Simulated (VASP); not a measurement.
Wanted: the native input for a VASP 6.6.1 run.

```
Task                   : relaxation of cell and atoms
Functional             : PBE
Potentials or basis    : VASP PAW PBE potentials, release 64 (Te, Pt)
Cutoff                 : 500 eV
k mesh                 : 3 × 3 × 4
Occupations            : gaussian, width 0.2 eV
Spin                   : no spin polarisation
Dipole correction      : no
Further INCAR settings : ALGO = Normal; EDIFF = 1e-07; IBRION = 2; EDIFFG = -0.08; NSW = 36; ISIF = 3
```

The structure of TePt2 lies in POSCAR:

```
TePt2
1.0
    5.4371783000      0.0000000000      0.0000000000
    0.0000000000      5.4371783000      0.0000000000
    0.0000000000      0.0000000000      3.6567263300
Te Pt
2 4
Direct
    0.0000000000      0.0000000000      0.0000000000
    0.5000000000      0.5000000000      0.5000000000
    0.3071000000      0.3071000000      0.0000000000
    0.1929000000      0.8071000000      0.5000000000
    0.6929000000      0.6929000000      0.0000000000
    0.8071000000      0.1929000000      0.5000000000
```

The cell was generated, and may not be a known phase.

One way to write it, as run:

INCAR

```
PREC = Accurate ; ENCUT = 500
EDIFF = 1E-7 ; ISMEAR = 0
SIGMA = 0.2 ; LREAL = F
LASPH = T ; NELM = 120
ALGO = Normal ; ISIF = 3
LWAVE = F ; LCHARG = F
GGA = PE ; IBRION = 2
NSW = 36 ; EDIFFG = -0.08
GGA_COMPAT = F ; NELMIN = 4
```

KPOINTS

```
Automatic mesh
0
Gamma
  3 3 4
```

Potentials or basis: VASP PAW PBE potentials, release 64 (Te, Pt).

Launch:

```sh
$ cat potpaw_PBE.64/Te/POTCAR potpaw_PBE.64/Pt/POTCAR > POTCAR
$ mpirun -np 1 vasp_std > vasp.out
```

It gave:

```json
{
  "Relaxed volume": "23.62 Å³/atom",
  "Relaxed cell": "a = 5.600 Å, b = 5.600 Å, c = 4.519 Å, α = 90.00°, β = 90.00°, γ = 90.00°",
  "Space group after relaxing (to 0.1 Å)": "P4_2/mnm (No. 136)",
  "Energy gained by relaxing": "1067.5 meV/atom",
  "Ionic steps": "16",
  "Pressure after relaxing": "-0.2 GPa",
  "Largest force after relaxing": "0.044 eV/Å",
  "Band gap on the k mesh": "zero (bands 26 and 27 overlap by 1.17 eV)"
}
```

Caveat: the k points lie up to 0.37 Å⁻¹ apart in the final cell, too coarse for converged energies and pressures of a metal; the volume moved by over 15 % at a fixed basis, so the end points are rough; spin-orbit coupling is left out, which moves the levels of the heavy elements; the relaxation stopped at a loose force limit of 0.08 eV/Å, so its end isn't a converged minimum.

Wall time 3.7 min on 1 thread of Intel Xeon 8481C, on a shared host, peak memory 0.22 GiB.
